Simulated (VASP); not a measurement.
Set up this calculation in VASP 6.6.1, as the native input.

```yaml
Task: single point
Functional: PBEsol
Potentials_or_basis: VASP PAW PBE potentials, release 64 (Ra_sv, Si)
Cutoff: 500 eV
k_mesh: 4 × 4 × 4
Occupations: gaussian, width 0.05 eV
Spin: no spin polarisation
Dipole_correction: no
Further_INCAR_settings: ALGO = Normal; EDIFF = 1e-06; NBANDS = 16
```

The structure of RaSi2 lies in POSCAR:

```
RaSi2
1.0
    4.6081675661      0.0000000000      0.0000000000
   -2.3040837830      3.9907901771      0.0000000000
    0.0000000000      0.0000000000      5.5079681323
Ra Si
1 2
Direct
    0.0000000000      0.0000000000      0.0000000000
    0.3333333333      0.6666666667      0.5000000000
    0.6666666667      0.3333333333      0.5000000000
```

These files were run (other wordings do the same):

INCAR

```
PREC = Accurate
ENCUT = 500
EDIFF = 1E-6
ISMEAR = 0
SIGMA = 0.05
LREAL = F
LASPH = T
NELM = 120
ALGO = Normal
ISIF = 2
LWAVE = F
LCHARG = F
GGA = PS
NBANDS = 16
GGA_COMPAT = F
```

KPOINTS

```
regular mesh
0
Gamma
  4 4 4
```

Potentials or basis: VASP PAW PBE potentials, release 64 (Ra_sv, Si).

The run is started by

```bash
$ cat potpaw_PBE.64/Ra_sv/POTCAR potpaw_PBE.64/Si/POTCAR > POTCAR
$ mpirun -np 1 vasp_std > vasp.out
```

Results of the run:

- Pressure: -7.5 GPa
- Band gap on the k mesh: zero (bands 9 and 10 overlap by 0.40 eV)

Caveat: the k points lie up to 0.39 Å⁻¹ apart; the PAW data sets were made with another functional, which shifts forces and pressure a little; spin-orbit coupling is left out, which moves the levels of the heavy elements.

Run time: 13 s on 1 thread of Intel(R) Xeon(R) Platinum 8559C (Emerald Rapids), with other jobs on the host, peak memory 0.22 GiB.
